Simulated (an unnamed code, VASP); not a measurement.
# Be2ZnTe2Se in VASP and in the unnamed code

```
CELL_PARAMETERS angstrom
3.59775 0.00000 0.00000
0.00000 3.59775 0.00000
0.00000 0.00000 11.93777
ATOMIC_POSITIONS crystal
Be 0.50000 0.00000 0.56804
Be 0.00000 0.50000 0.43196
Zn 0.50000 0.50000 0.00000
Te 0.50000 0.00000 0.36430
Te 0.00000 0.50000 0.63570
Se 0.00000 0.00000 0.00000
```

Change from the starting cell: species swapped into the Zr2SiTe2As type (P-4m2, No. 115).

Alike in both runs: functional PBE; k mesh 10 × 10 × 4; occupations gaussian, width 0.1 eV; no spin polarisation.

The unnamed code relaxed the structure, and its values are those at the end. VASP's run is a single point on that final structure, the one shown.

|  | VASP | unnamed code |
| --- | --- | --- |
| version | VASP 6.6.1 | unnamed code |
| potentials or method | VASP PAW PBE potentials, release 64 (Be, Zn, Te, Se) | scalar-relativistic, plane waves, PAW |
| plane-wave cutoff (eV) | 520 | 420 |
| valence electrons in the cell | 34 | 64 |

|  | VASP | unnamed code | unnamed code less VASP |
| --- | --- | --- | --- |
| gap on the k mesh at the Fermi level (eV) | none | none | - |
| pressure (GPa) | 0.1 | 0.0 | -0.13 |
| rms of the force components (eV/Å) | 0.010 | 0.000 | -0.0101 |

A gap of «none» marks a metal or a gap that the smearing closes. The functional is the same, so the differences come from potentials, cutoffs and numerics. VASP's potentials hold 34 valence electrons a cell and the unnamed code's 64, so a difference there can come from the potentials and not from the codes.

Spin-orbit coupling is off throughout.

Time and hardware:

- unnamed code: 14 min of wall time on 1 thread of an AMD EPYC (Zen 3), started by `dft run input.yaml --threads 1 --pin off --max-ram 2560MiB --backend cpu --events-out ev --progress --plain --runs-dir out`.

Each time is that of a single run on a host shared with other jobs, which can slow it. The unnamed code's time covers its whole relaxation, of 9 steps. The unnamed code was a development build. These times show the scale of the cost.
